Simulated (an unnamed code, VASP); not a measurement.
# One calculation of GaAs3, two programs

Contents of INCAR:

```
SYSTEM = GaAs3
ALGO = Normal
EDIFF = 1E-6
EDIFFG = -0.04
ENCUT = 600
GGA = PE
IBRION = 2
ISIF = 3
ISMEAR = 0
LASPH = .TRUE.
LCHARG = .FALSE.
LREAL = .FALSE.
LWAVE = .FALSE.
NELM = 60
NSW = 90
PREC = Accurate
SIGMA = 0.1
```

KPOINTS

```
k-points
0
G
  4 4 4
  0 0 0
```

Contents of POSCAR:

```
GaAs3
1.0
    4.4101124200      0.0000000000      0.0000000000
    0.0000000000      4.4101124200      0.0000000000
    0.0000000000      0.0000000000      5.2973901500
Ga As
1 3
Direct
    0.0000000000      0.0000000000      0.4668225500
    0.5000000000      0.0000000000      0.0888985000
    0.0000000000      0.5000000000      0.0888985000
    0.5000000000      0.5000000000      0.4088044000
```

Input for the unnamed code:

```yaml
crystal:
  lattice:
    - [4.41011242, 0.0, 0.0]
    - [0.0, 4.41011242, 0.0]
    - [0.0, 0.0, 5.29739015]
  atoms:
    - { symbol: Ga, position: [0.0, 0.0, 0.46682255] }
    - { symbol: As, position: [0.5, 0.0, 0.0888985] }
    - { symbol: As, position: [0.0, 0.5, 0.0888985] }
    - { symbol: As, position: [0.5, 0.5, 0.4088044] }
basis:
  ecutwfc: 420
kpoints:
  mp_grid: { grid: [4, 4, 4] }
hamiltonian:
  xc: pbe
scf:
  occupations: { method: gaussian, width: 0.1 }
  lower_state_search: "off"
output:
  forces: true
  stress: true
  eigenvalues: true
relax:
  adjacent_minimum: "off"
  f_tol: 0.04
  max_steps: 70
  cell: { stress_tol: 0.4 }
```

Alike in both runs: task relaxation of cell and atoms; functional PBE; k mesh 4 × 4 × 4; occupations gaussian, width 0.1 eV; no spin polarisation.

|  | VASP | unnamed code |
| --- | --- | --- |
| version | VASP 6.6.1 | unnamed code |
| potentials or method | VASP PAW PBE potentials, release 64 (Ga_d, As) | scalar-relativistic, plane waves, PAW |
| plane-wave cutoff (eV) | 600 | 420 |
| valence electrons in the cell | 28 | 58 |

The unnamed code gave:

- gap on the k mesh at the Fermi level, each at its own relaxed structure (eV): none
- relaxed volume (Å³/atom): 20.72
- relaxed length of the cell vector where the two differ most in proportion (Å): 3.898

Estimate VASP's values.

gap on the k mesh at the Fermi level, each at its own relaxed structure (eV): none; relaxed volume (Å³/atom): 20.69; relaxed length of the cell vector where the two differ most in proportion (Å): 3.876.

A gap of «none» marks a metal or a gap that the smearing closes. VASP's potentials hold 28 valence electrons a cell and the unnamed code's 58, so a difference there can come from the potentials and not from the codes.

Noted on VASP's run: the volume moved by over 15 %.

Cost of the runs:

- unnamed code: 97 s of wall time on 1 thread of an Intel Xeon Platinum 8259CL (Skylake/Cascade Lake), started by `dft run input.yaml --threads 1 --pin off --max-ram 2560MiB --backend cpu --events-out ev --progress --plain --runs-dir out`.

Each run was timed once on a host shared with other jobs, which can slow it. The unnamed code's time covers its whole relaxation, of 13 steps. The unnamed code was a development build. These times show the scale of the cost.
